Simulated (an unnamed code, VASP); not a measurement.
**Two plane-wave programs on YN**

```
Y N
1.0
     0.00000    2.63933    2.63933
     2.63933    0.00000    2.63933
     2.63933    2.63933    0.00000
Y N
1 1
Direct
  0.00000 0.00000 0.00000
  0.25000 0.25000 0.25000
```

Alike in both runs: task electric field gradients; functional PBE; k mesh 12 × 12 × 12; occupations fermi-dirac, width 0.08 eV; no spin polarisation.

|  | VASP | unnamed code |
| --- | --- | --- |
| version | VASP 6.6.1 | unnamed code |
| potentials or method | VASP PAW PBE potentials, release 64 (Y_sv, N) | PAW with the unnamed code's default frozen-core files, scalar-relativistic |
| plane-wave cutoff (eV) | 520 | 420 |
| valence electrons in the cell | 16 | 16 |

|  | VASP | unnamed code | unnamed code less VASP |
| --- | --- | --- | --- |
| pressure (GPa) | -0.1 | 0.0 | +0.15 |

With one functional, cell and mesh, what is left measures potentials, basis and numerics.
